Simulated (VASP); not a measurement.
Input of a VASP 6.6.1 run:

File INCAR:

```
PREC     = Accurate       # precision mode
ENCUT    = 600            # plane-wave cutoff, eV
EDIFF    = 1E-8           # SCF threshold, eV
ISMEAR   = 0              # smearing method
SIGMA    = 0.01           # smearing width, eV
LREAL    = F              # projectors in reciprocal space
LASPH    = T              # aspherical terms in the spheres
NELM     = 60             # most SCF steps
ALGO     = Normal         # electronic algorithm
ISIF     = 3              # what is computed and relaxed
LWAVE    = F              # write WAVECAR
LCHARG   = F              # write CHGCAR
NBANDS   = 11             # bands
IBRION   = 6              # ionic algorithm
NFREE    = 2            
POTIM    = 0.015          # step
NSW      = 1              # ionic steps
```

KPOINTS

```
Automatic mesh
0
Gamma
  10 10 10
```

POSCAR

```
MgO
1.0
    0.0000000000      2.0438260750      2.0438260750
    2.0438260750      0.0000000000      2.0438260750
    2.0438260750      2.0438260750      0.0000000000
Mg O
1 1
Direct
    0.0000000000      0.0000000000      0.0000000000
    0.5000000000      0.5000000000      0.5000000000
```

Potentials or basis: VASP PAW LDA potentials, release 64 (Mg, O).

Run with:

```console
$ cat potpaw_LDA.64/Mg/POTCAR potpaw_LDA.64/O/POTCAR > POTCAR
$ mpirun -np 1 vasp_std > vasp.out
```

Q: Estimate the elastic constants C11, C12, C44.

A: 416, 109, 163 GPa.

Q: Estimate the Voigt bulk modulus.

A: 211 GPa.

Q: Predict the highest phonon frequency at Γ, LO-TO splitting left out.

A: 466 cm⁻¹.

Elastic tensor in Voigt notation (GPa, in the Cartesian axes of the cell as first typed):
```
416 109 109   0   0   0
109 416 109   0   0   0
109 109 416   0   0   0
  0   0   0 163   0   0
  0   0   0   0 163   0
  0   0   0   0   0 163
```

Note on the elastic constants: the cell is under a pressure of 8.0 GPa, the mean of the first three numbers on the first "in kB" line of OUTCAR. By the convention of its IBRION = 6 tables, VASP leaves the pressure out of the nine constants of the upper-left block (C11, C12, …, C33). The slopes of stress against strain, which give the moduli and decide stability, include it. So 8.0 GPa was added to those nine, and the others, such as C44, are unchanged. That makes C11 416 GPa in place of 408, and the Voigt bulk modulus 211 GPa in place of 203.

Caveat: the cell is under stress, which shifts elastic constants.

Run time: the LDA elastic-constant run behind this (2 atoms in its input) took 5.4 min of wall time on one MPI rank of Intel Xeon 8259CL. The host was shared with other jobs.
